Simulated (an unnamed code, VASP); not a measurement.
Y: VASP beside the unnamed code

```
Y
1.0
     3.53494    0.00000    0.00000
    -1.76747    3.06135    0.00000
     0.00000    0.00000   17.11341
Y
6
Direct
  0.00000 0.00000 0.00000
  0.33333 0.66667 0.16604
  0.66667 0.33333 0.33396
  0.00000 0.00000 0.50000
  0.66667 0.33333 0.66604
  0.33333 0.66667 0.83396
```

Alike in both runs: functional PBEsol; k mesh 15 × 15 × 3; occupations gaussian, width 0.1 eV; no spin polarisation.

The unnamed code relaxed the structure, and its values are those at the end. VASP's run is a single point on that final structure, the one shown.

|  | VASP | unnamed code |
| --- | --- | --- |
| version | VASP 6.6.1 | unnamed code |
| potentials or method | VASP PAW PBE potentials, release 64 (Y_sv) | scalar-relativistic, plane waves, PAW |
| plane-wave cutoff (eV) | 520 | 420 |
| valence electrons in the cell | 66 | 66 |

The unnamed code gave:

* gap on the k mesh at the Fermi level (eV): none
* pressure (GPa): 0.0
* rms of the force components (eV/Å): 0.004

Which values does VASP return?

gap on the k mesh at the Fermi level (eV): none; pressure (GPa): -0.1; rms of the force components (eV/Å): 0.004.

VASP's potentials were made for PBE, not for PBEsol. A gap of «none» marks a metal or a gap that the smearing closes.

Cost of the runs:

- unnamed code: 76 s of wall time on 1 thread of an Arm Neoverse V2, started by `dft run input.yaml --threads 1 --pin off --max-ram 2560MiB --backend cpu --events-out ev --progress --plain --runs-dir out`.

Each time is that of a single run on a host shared with other jobs, which can slow it. The unnamed code's time covers its whole relaxation, of 4 steps. The unnamed code was a development build. These times show the scale of the cost.
